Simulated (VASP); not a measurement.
Input of a VASP 6.6.1 run:

INCAR

```
PREC = Accurate ; ENCUT = 520
EDIFF = 1E-6 ; ISMEAR = -1
SIGMA = 0.1 ; LREAL = False
LASPH = True ; NELM = 100
ALGO = Normal ; ISIF = 2
LWAVE = False ; LCHARG = False
GGA = PE ; NBANDS = 19
```

The input KPOINTS:

```
regular mesh
0
Gamma
  12 12 12
```

POSCAR

```
Cr
1.0
    0.0000000000      2.4435361623      2.4435361623
    2.4435361623      0.0000000000      2.4435361623
    2.4435361623      2.4435361623      0.0000000000
Cr
2
Direct
    0.1250000000      0.1250000000      0.1250000000
    0.8750000000      0.8750000000      0.8750000000
```

Potentials or basis: VASP PAW PBE potentials, release 64 (Cr_pv).

Launch:

```bash
$ cat potpaw_PBE.64/Cr_pv/POTCAR > POTCAR
$ mpirun -np 1 vasp_std > vasp.out
```

Problem. What does it give for the pressure?

Solution. 17.4 GPa.

Problem. Estimate the band gap on the k mesh.

Solution. Zero (band 12 reaches 8.01 eV, above the bottom of band 13 at 7.36 eV).

Caveat: the run has no spin polarisation. Spin polarisation is off, so any magnetic state and its effect on volume and gap are missing.

Time and hardware: the PBE single point behind this (2 atoms in its input) took 29 s on one MPI rank of Intel Xeon Platinum 8259CL (Skylake/Cascade Lake). The host was shared with other jobs.
